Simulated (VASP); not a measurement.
# Mg9O8 (a cell with a defect) in VASP: single point with PBE+D3(BJ)

Aim: the single point of Mg9O8 (a cell with a defect) with PBE+D3(BJ).

Program: VASP 6.6.1. These are calculated values, not measurements. Logs are shortened: lines on timing, memory, paths and dates and some standing lists are left out, and cuts for length are marked.

### Step 1. The cell of the first run

The cell holds a defect, 17 atoms: a = 5.938 Å, b = 5.938 Å, c = 5.938 Å, α = 60.00°, β = 60.00°, γ = 60.00°.

### Step 2. Single point, PBE+D3(BJ)

Input file INCAR:

```
  PREC = Accurate
  ENCUT = 520
  EDIFF = 1E-6
  ISMEAR = -1
  SIGMA = 0.05
  LREAL = F
  LASPH = T
  NELM = 120
  ALGO = Normal
  ISIF = 2
  LWAVE = F
  LCHARG = T
  GGA = PE
  IVDW = 12
  LELF = T
  LVHAR = T
  NBANDS = 47
  GGA_COMPAT = F
```

Input file KPOINTS:

```
regular mesh
0
Gamma
  2 2 2
```

Input file POSCAR:

```
Mg9O8
1.0
    0.0000000000      4.1988000000      4.1988000000
    4.1988000000      0.0000000000      4.1988000000
    4.1988000000      4.1988000000      0.0000000000
Mg O
9 8
Direct
   -0.0100915738      0.0262257073     -0.0053726065
    0.0388113270     -0.0247832714      0.4869488902
    0.0004629894      0.5137429742     -0.0075526341
    0.0168494570      0.5281091026      0.4832474755
    0.4915933124     -0.0277498333      0.0410812613
    0.4461343717      0.0703189006      0.4733959703
    0.4862738163      0.5237202296      0.0166165333
    0.5689848290      0.2782781985      0.5736671192
    0.5383163047      0.6532629561      0.5287804849
    0.2359381252      0.2759505097      0.2343300467
    0.2190622321      0.2562216586      0.7611564018
    0.2252350672      0.7820603506      0.2222139659
    0.2183737020      0.7943351672      0.7735728065
    0.7536630704      0.2504535820      0.2274243832
    0.7558220206      0.2757979661      0.7519094741
    0.7885841193      0.7779146423      0.2071208441
    0.7285139802      0.7950658521      0.7275565638
```

Potentials or basis: VASP PAW PBE potentials, release 64 (Mg, O).

Run with:

```bash
cat potpaw_PBE.64/Mg/POTCAR potpaw_PBE.64/O/POTCAR > POTCAR
mpirun -np 1 vasp_std > vasp.out
```

OUTCAR:

```text
PREC = Accurate
   ENCUT = 520
   EDIFF = 1E-6
   ISMEAR = -1
   LREAL = F
   LASPH = T
   NELM = 120
   ISIF = 2
   GGA = PE
   IVDW = 12
 IVDW          = 12

 ion  position               nearest neighbor table
   1  0.990  0.026  0.995-  16 1.89  13 1.90  14 1.92  11 1.93  12 1.95  15 2.00   6 2.92   3 2.92
                             2 2.93   4 2.93   7 2.97   5 2.97   7 2.97   5 3.00   4 3.01   3 3.02
   2  0.039  0.975  0.487-  12 1.95  13 2.01  17 2.10  10 2.11  14 2.29  15 2.38   8 2.40   9 2.67
                             5 2.67   6 2.70   4 2.73   3 2.88   1 2.93   1 3.04   3 3.07   4 3.21
   3  0.000  0.514  0.992-  10 2.00  16 2.02  11 2.06  13 2.11  14 2.15  17 2.26   2 2.88   5 2.88
                             1 2.92   4 2.94   7 2.96   7 2.99   4 3.01   1 3.02   2 3.07   5 3.08
   4  0.017  0.528  0.483-  12 1.95  11 2.04  10 2.11  16 2.12  17 2.16  15 2.16   9 2.45   6 2.64
                             2 2.73   7 2.78   1 2.93   3 2.94   3 3.01   1 3.01   8 3.06   7 3.16
   5  0.492  0.972  0.041-  12 1.95  16 1.99  17 2.10  10 2.11  11 2.32  15 2.39   8 2.39   9 2.62
                             2 2.67   7 2.76   6 2.77   3 2.88   1 2.97   1 3.00   3 3.08   7 3.19
   6  0.446  0.070  0.473-  10 1.89  11 2.01  14 2.08   8 2.12   9 2.13  13 2.14  17 2.25  16 2.38
                             4 2.64   2 2.70   7 2.71   5 2.77   1 2.92   1 3.05   7 3.24   5 3.25
   7  0.486  0.524  0.017-  12 1.96  14 2.03  10 2.10  13 2.15  15 2.15  17 2.17   9 2.49   6 2.71
                             5 2.76   4 2.78   3 2.96   1 2.97   1 2.97   3 2.99   8 3.07   4 3.16
   8  0.569  0.278  0.574-  14 1.83  11 1.84  15 1.87   9 2.03   6 2.12  17 2.34   5 2.39   2 2.40
                             4 3.06   7 3.07   3 3.15   3 3.22   7 3.33   4 3.36   1 3.62   1 3.62
   9  0.538  0.653  0.529-  16 1.80  13 1.81   8 2.03  15 2.07   6 2.13   4 2.45   7 2.49  17 2.58
                             5 2.62   2 2.67   3 3.16   3 3.17   1 3.54   1 3.61
  10  0.236  0.276  0.234-   6 1.89   3 2.00   7 2.10   4 2.11   5 2.11   2 2.11
  11  0.219  0.256  0.761-   8 1.84   1 1.93   6 2.01   4 2.04   3 2.06   5 2.32
  12  0.225  0.782  0.222-   1 1.95   5 1.95   2 1.95   4 1.95   7 1.96
  13  0.218  0.794  0.774-   9 1.81   1 1.90   2 2.01   3 2.11   6 2.14   7 2.15
  14  0.754  0.250  0.227-   8 1.83   1 1.92   7 2.03   6 2.08   3 2.15   2 2.29
  15  0.756  0.276  0.752-   8 1.87   1 2.00   9 2.07   7 2.15   4 2.16   2 2.38   5 2.39
  16  0.789  0.778  0.207-   9 1.80   1 1.89   5 1.99   3 2.02   4 2.12   6 2.38
  17  0.729  0.795  0.728-   2 2.10   5 2.10   4 2.16   7 2.17   6 2.25   3 2.26   8 2.34   9 2.58

  LATTYP: Found a face centered cubic cell.
 ALAT       =     8.3976000000

  Lattice vectors:

 A1 = (   0.0000000000,   4.1988000000,   4.1988000000)
 A2 = (   4.1988000000,   0.0000000000,   4.1988000000)
 A3 = (   4.1988000000,   4.1988000000,   0.0000000000)

Analysis of symmetry for initial positions (statically):
=====================================================================
 Subroutine PRICEL returns:
 Original cell was already a primitive cell.

 Routine SETGRP: Setting up the symmetry group for a
 face centered cubic supercell.

 Subroutine GETGRP returns: Found  1 space group operations
 (whereof  1 operations were pure point group operations)
 out of a pool of 48 trial point group operations.

The static configuration has the point symmetry C_1 .

Analysis of symmetry for dynamics (positions and initial velocities):
=====================================================================
 Subroutine PRICEL returns:
 Original cell was already a primitive cell.

 Routine SETGRP: Setting up the symmetry group for a
 face centered cubic supercell.

 Subroutine GETGRP returns: Found  1 space group operations
 (whereof  1 operations were pure point group operations)
 out of a pool of 48 trial point group operations.

The dynamic configuration has the point symmetry C_1 .

 Subroutine INISYM returns: Found  1 space group operations
 (whereof  1 operations are pure point group operations),
 and found     1 'primitive' translations

----------------------------------------------------------------------------------------

                                     Primitive cell

  volume of cell :     148.0490

  direct lattice vectors                    reciprocal lattice vectors
     0.000000000  4.198800000  4.198800000    -0.119081642  0.119081642  0.119081642
     4.198800000  0.000000000  4.198800000     0.119081642 -0.119081642  0.119081642
     4.198800000  4.198800000  0.000000000     0.119081642  0.119081642 -0.119081642

  length of vectors
     5.937999906  5.937999906  5.937999906     0.206255455  0.206255455  0.206255455

  position of ions in fractional coordinates (direct lattice)
     0.989908426  0.026225707  0.994627393
     0.038811327  0.975216729  0.486948890
     0.000462989  0.513742974  0.992447366
     0.016849457  0.528109103  0.483247476
     0.491593312  0.972250167  0.041081261
     0.446134372  0.070318901  0.473395970
[... 9 lines left out ...]
     0.788584119  0.777914642  0.207120844
     0.728513980  0.795065852  0.727556564

  ion indices of the primitive-cell ions
   primitive index   ion index
                 1           1
                 2           2
                 3           3
                 4           4
                 5           5
                 6           6
[... 9 lines left out ...]
                16          16
                17          17

----------------------------------------------------------------------------------------

 KPOINTS: regular mesh

Automatic generation of k-mesh.
 Grid dimensions read from file:
 generate k-points for:    2    2    2

 Generating k-lattice:

  Cartesian coordinates                     Fractional coordinates (reciprocal lattice)
    -0.059540821  0.059540821  0.059540821     0.500000000  0.000000000  0.000000000
     0.059540821 -0.059540821  0.059540821     0.000000000  0.500000000  0.000000000
     0.059540821  0.059540821 -0.059540821     0.000000000  0.000000000  0.500000000

  Length of vectors
     0.103127727  0.103127727  0.103127727

  Shift w.r.t. Gamma in fractional coordinates (k-lattice)
     0.000000000  0.000000000  0.000000000

 Subroutine IBZKPT returns following result:
 ===========================================

 Found      8 irreducible k-points:

 Following reciprocal coordinates:
            Coordinates               Weight
  0.000000  0.000000  0.000000      1.000000
  0.500000  0.000000  0.000000      1.000000
  0.000000  0.500000  0.000000      1.000000
  0.000000  0.000000  0.500000      1.000000
  0.500000  0.500000  0.500000      1.000000
  0.500000  0.500000  0.000000      1.000000
  0.000000  0.500000  0.500000      1.000000
  0.500000  0.000000  0.500000      1.000000
   k-points           NKPTS =      8   k-points in BZ     NKDIM =      8   number of bands    NBANDS=     47
   number of dos      NEDOS =    301   number of ions     NIONS =     17
   total plane-waves  NPLWV = 110592
   dimension x,y,z NGX =    48 NGY =   48 NGZ =   48
   dimension x,y,z NGXF=    96 NGYF=   96 NGZF=   96
   ions per type =               9   8
   NGX,Y,Z   is equivalent  to a cutoff of  13.44, 13.44, 13.44 a.u.
   NGXF,Y,Z  is equivalent  to a cutoff of  26.88, 26.88, 26.88 a.u.
 SYSTEM =  unknown system
   PREC   = accura    normal or accurate (medium, high low for compatibility)
   ISTART =      0    job   : 0-new  1-cont  2-samecut
   ICHARG =      2    charge: 1-file 2-atom 10-const
   ISPIN  =      1    spin polarized calculation?
   LNONCOLLINEAR =      F non collinear calculations
   LSORBIT =      F    spin-orbit coupling
   LASPH  =      T    aspherical Exc in radial PAW
   ENCUT  =  520.0 eV  38.22 Ry    6.18 a.u.  11.04 11.04 11.04*2*pi/ulx,y,z
   NELM   =    120;   NELMIN=  2; NELMDL= -5     # of ELM steps
   EDIFF  = 0.1E-05   stopping-criterion for ELM
   LREAL  =      F    real-space projection
   EDIFFG = 0.1E-04   stopping-criterion for IOM
   NSW    =      0    number of steps for IOM
   IBRION =     -1    ionic relax: 0-MD 1-quasi-New 2-CG
   NFREE  =      0    steps in history (QN), initial steepest desc. (CG)
   ISIF   =      2    stress and relaxation
   ISYM   =      2    0-nonsym 1-usesym 2-fastsym
   POTIM  = 0.5000    time-step for ionic-motion
   TEBEG  =    0.0;   TEEND  =   0.0 temperature during run
   PSTRESS=    0.0 pullay stress
   NELECT =      66.0000    total number of electrons
   NUPDOWN=      -1.0000    fix difference up-down
   EMIN   =  10.00;   EMAX   =-10.00  energy-range for DOS
   EFERMI =   0.00;   METHOD = LEGACY
   ISMEAR =    -1;   SIGMA  =   0.05  broadening in eV -4-tet -1-fermi 0-gaus
   EFERMI_NEDOS =   21; number of points for ismear=-14 and -15
   IALGO  =     38    algorithm
   IMIX   =      4    mixing-type and parameters
     AMIX     =   0.40;   BMIX     =  1.00
     AMIX_MAG =   1.60;   BMIX_MAG =  1.00
  volume/ion in A,a.u.               =       8.71        58.77
  Fermi-wavevector in a.u.,A,eV,Ry     =   1.250607  2.363305 21.279765  1.564019
  Thomas-Fermi vector in A             =   2.384594
   LORBIT       =      0    0 simple, 1 ext, 2 COOP (PROOUT), +10 PAW based schemes
   GGA     = PE    functional components
   LHFCALC =     F    Hartree Fock is set to
   AEXX    =    0.0000 exact exchange contribution
   IVDW    =    12    specifies the selected vdW correction
   LEPSILON=     F    determine dielectric tensor
   LRPA    =     F    only Hartree local field effects (RPA)
 non-spin polarized calculation
  energy-cutoff  :      520.00
  volume of cell :      148.05
 maximum number of plane-waves:      3996
 NGX is ok and might be reduce to    48

 number of electron      66.0000000 magnetization

 Free energy of the ion-electron system (eV)
  ---------------------------------------------------
  ext. energy  EPLUGINS =         0.00000000
  ---------------------------------------------------
  free energy    TOTEN  =       -80.97968888 eV

  energy without entropy =      -80.96672195  energy(sigma->0) =      -80.97320541

 E-fermi :   9.9745     XC(G=0): -11.4657

 val. band max:        9.8290014047   @ k =   0.5000   0.0000   0.5000
 cond. band min:      10.0781017447   @ k =   0.0000   0.5000   0.0000
 fundamental gap:      0.2491003399
 Fermi energy:         9.9745343059

 k-point     1 :       0.0000    0.0000    0.0000
  band No.  band energies     occupation
      1     -13.7706      2.00000
      2     -12.6033      2.00000
      3     -12.4411      2.00000
      4     -12.3951      2.00000
      5     -12.3551      2.00000
      6     -12.2371      2.00000
[... 37 lines left out ...]
     44      15.7251      0.00000
     45      15.8988      0.00000

 k-point     2 :       0.5000    0.0000    0.0000
  band No.  band energies     occupation
      1     -13.2555      2.00000
      2     -13.0954      2.00000
      3     -12.5279      2.00000
      4     -12.3588      2.00000
      5     -12.3244      2.00000
      6     -12.2741      2.00000
[... 37 lines left out ...]
     44      14.9577      0.00000
     45      15.3115      0.00000

 k-point     3 :       0.0000    0.5000    0.0000
  band No.  band energies     occupation
      1     -13.3220      2.00000
      2     -13.0205      2.00000
      3     -12.5035      2.00000
      4     -12.4013      2.00000
      5     -12.3331      2.00000
      6     -12.3046      2.00000
[... 229 lines left out ...]
     44      14.9854      0.00000
     45      15.1449      0.00000

 k-point     8 :       0.5000    0.0000    0.5000
  band No.  band energies     occupation
      1     -13.0741      2.00000
      2     -13.0223      2.00000
      3     -12.6851      2.00000
      4     -12.4637      2.00000
      5     -12.4201      2.00000
      6     -12.3343      2.00000
[... 37 lines left out ...]
     44      15.0543      0.00000
     45      15.1748      0.00000
 [bands above 45 left out]

------------------------ aborting loop because EDIFF is reached ----------------------------------------

 Edisp (eV)   -5.71968

 E8    (eV) :    -2.2712

  FORCE on cell =-STRESS in cart. coord.  units (eV):
  Direction    XX          YY          ZZ          XY          YZ          ZX
  --------------------------------------------------------------------------------------
  -------------------------------------------------------------------------------------
  Total      41.57544    32.62752    40.45432     0.97566     1.44278     5.80653
  in kB     449.92677   353.09296   437.79408    10.55856    15.61373    62.83789
  external pressure =      413.60 kB  Pullay stress =        0.00 kB

 VOLUME and BASIS-vectors are now :
 -----------------------------------------------------------------------------
  energy-cutoff  :      520.00
  volume of cell :      148.05
      direct lattice vectors                 reciprocal lattice vectors
     0.000000000  4.198800000  4.198800000    -0.119081642  0.119081642  0.119081642
     4.198800000  0.000000000  4.198800000     0.119081642 -0.119081642  0.119081642
     4.198800000  4.198800000  0.000000000     0.119081642  0.119081642 -0.119081642

 POSITION                                       TOTAL-FORCE (eV/Angst)
 -----------------------------------------------------------------------------------
      4.28636      8.33267      4.26654        -0.019866     -0.137844     -0.005953
      6.13934      2.20756      4.25770        -0.110313      0.039216      0.075299
      6.32419      4.16903      2.15905         0.041538     -0.002449      0.030419
      4.24648      2.09981      2.28817         0.010978      0.082718      0.138385
      4.25478      2.23659      6.14639         0.077017      0.048630     -0.116534
      2.28295      3.86092      2.16848        -0.222556     -0.019826     -0.147088
[... 9 lines left out ...]
      4.13597      4.18077      6.57742         0.143730     -0.030398      0.054406
      6.39319      6.11375      6.39721         0.138774     -0.043981      0.131264
 -----------------------------------------------------------------------------------
    total drift:                                0.000060     -0.000364      0.000417

  FREE ENERGIE OF THE ION-ELECTRON SYSTEM (eV)
  ---------------------------------------------------
  free  energy   TOTEN  =       -86.6993713437 eV

  energy  without entropy=      -86.6864044157  energy(sigma->0) =      -86.69288788
```

Wall time 1.9 min (1 thread of Intel Xeon 8481C, shared host); peak memory 0.33 GiB.

What came out:

```yaml
Free_energy: -86.6994 eV
Pressure: 41.4 GPa
Largest_force: 0.374 eV/Å
Band_gap_on_the_k_mesh: 0.25 eV
Dispersion_energy_per_atom: -0.336 eV
```

Forces on the atoms (eV/Å):
```
Mg  -0.020 -0.138 -0.006
Mg  -0.110  0.039  0.075
Mg   0.042 -0.002  0.030
Mg   0.011  0.083  0.138
Mg   0.077  0.049 -0.117
Mg  -0.223 -0.020 -0.147
Mg   0.136  0.072  0.019
Mg  -0.126  0.225 -0.160
Mg  -0.181  0.181 -0.273
O    0.010 -0.032  0.017
O    0.021 -0.067 -0.077
O    0.026 -0.154  0.036
O   -0.002 -0.025  0.044
O   -0.098 -0.047  0.066
O    0.154 -0.090  0.169
O    0.144 -0.030  0.054
O    0.139 -0.044  0.131
```

Levels at points of the mesh, in eV from the valence-band top:
| k point | band 29 | band 30 | band 31 | band 32 | band 33 | band 34 | band 35 | band 36 | band 37 | band 38 |
| --- | --- | --- | --- | --- | --- | --- | --- | --- | --- | --- |
| (0.00, 0.00, 0.00) | -6.50 | -6.15 | -6.05 | -5.78 | -2.10 | 0.47 | 0.79 | 1.25 | 1.40 | 1.43 |
| (0.50, 0.00, 0.00) | -6.55 | -6.42 | -6.24 | -6.01 | -0.43 | 0.45 | 1.45 | 1.90 | 2.43 | 3.28 |
| (0.00, 0.50, 0.00) | -6.74 | -6.68 | -6.29 | -5.93 | -0.37 | 0.25 | 1.75 | 2.09 | 2.17 | 2.70 |
| (0.00, 0.00, 0.50) | -6.58 | -6.45 | -6.22 | -6.01 | -0.44 | 0.39 | 1.42 | 1.95 | 2.51 | 3.26 |
| (0.50, 0.50, 0.50) | -6.63 | -6.58 | -6.29 | -6.03 | -0.30 | 0.37 | 1.70 | 1.83 | 2.46 | 3.10 |
| (0.50, 0.50, 0.00) | -6.84 | -6.62 | -6.47 | -6.06 | -0.01 | 0.94 | 2.02 | 2.37 | 2.48 | 3.27 |
| (0.00, 0.50, 0.50) | -6.82 | -6.64 | -6.49 | -6.07 | -0.01 | 1.00 | 2.01 | 2.27 | 2.57 | 3.16 |
| (0.50, 0.00, 0.50) | -6.81 | -6.57 | -6.49 | -6.43 | 0.00 | 1.07 | 1.56 | 2.48 | 2.57 | 3.16 |

Caveat: the k points lie up to 0.65 Å⁻¹ apart.
